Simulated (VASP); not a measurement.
# Hf8ClO16 (a cell with a defect): single point with PBE

The system is Hf8ClO16 (a cell with a defect).

```
CELL_PARAMETERS angstrom
-0.89291 5.21249 5.27760
4.26871 0.00000 5.27256
5.16162 5.21249 -0.00503
ATOMIC_POSITIONS crystal
Hf 0.44677 0.30996 0.96024
Hf 0.96677 0.73152 0.54003
Hf 0.95843 0.77996 0.99872
Hf 0.52829 0.24644 0.43937
Hf 0.06718 0.18710 0.54159
Hf 0.55977 0.75922 0.95922
Hf 0.55778 0.71023 0.50287
Hf 0.98837 0.23684 0.07007
O 0.10504 0.82820 0.66642
O 0.61583 0.35725 0.11850
O 0.13086 0.42366 0.12672
O 0.63472 0.91029 0.62846
O 0.40575 0.66618 0.84946
O 0.89119 0.14995 0.39643
O 0.39250 0.06589 0.38163
O 0.88695 0.57402 0.87023
O 0.31074 0.11054 0.94897
O 0.83043 0.49565 0.57463
O 0.02098 0.09418 0.86044
O 0.69420 0.63451 0.22500
O 0.20490 0.39466 0.53392
O 0.68639 0.00816 0.92052
O 0.49344 0.40882 0.63668
O 0.87923 0.88326 0.25274
Cl 0.28746 0.76175 0.28050
```

| Property | Result |
| --- | --- |
| Program | VASP 6.6.1 |
| Task | single point |
| Functional | PBE |
| Potentials or basis | VASP PAW PBE potentials, release 64 (Hf_pv, O, Cl) |
| Cutoff | 520 eV |
| k mesh | 1 × 1 × 1, shifted |
| Occupations | fermi-dirac, width 0.01 eV |
| Spin | no spin polarisation |
| Dipole correction | no |
| Charge | -1 |
| Further INCAR settings | ALGO = Normal; EDIFF = 1e-06; NBANDS = 110; NELECT = 184.0 |

The largest force is 0.332 eV/Å.

Forces on the atoms (eV/Å):
```
Hf   0.083 -0.115  0.011
Hf   0.019 -0.044 -0.089
Hf   0.110 -0.067 -0.047
Hf   0.112 -0.039  0.077
Hf  -0.027  0.079 -0.099
Hf   0.046  0.044  0.162
Hf  -0.077  0.100 -0.027
Hf  -0.083  0.004 -0.189
O    0.047 -0.125 -0.008
O   -0.001  0.060 -0.076
O   -0.036 -0.022 -0.016
O   -0.140 -0.029 -0.095
O    0.002  0.125 -0.115
O    0.028 -0.020  0.087
O    0.019  0.047  0.009
O    0.062 -0.016  0.005
O    0.039  0.007  0.043
O    0.089 -0.074  0.110
O    0.020 -0.181  0.092
O    0.013 -0.079  0.068
O   -0.052 -0.086 -0.044
O   -0.093 -0.020 -0.070
O   -0.065  0.062 -0.127
O   -0.222  0.153  0.193
Cl   0.109  0.233  0.144
```

Levels at points of the mesh, in eV from the Fermi level:
```csv
k point,band 88,band 89,band 90,band 91,band 92,band 93,band 94,band 95,band 96,band 97
"(0.25, 0.25, 0.25)",-1.09,-0.89,-0.82,-0.64,-0.35,3.90,4.10,4.23,4.33,4.59
```

It took 3.8 min on 1 thread of Intel Xeon 8481C (shared host), peak memory 0.41 GiB.

Caveat: the k points lie up to 0.55 Å⁻¹ apart; the cell carries a net charge on a neutralising background, which shifts energy and pressure; the cell is charged against a uniform background, so pressure and absolute levels hang on convention; spin-orbit coupling is left out, which moves the levels of the heavy elements.
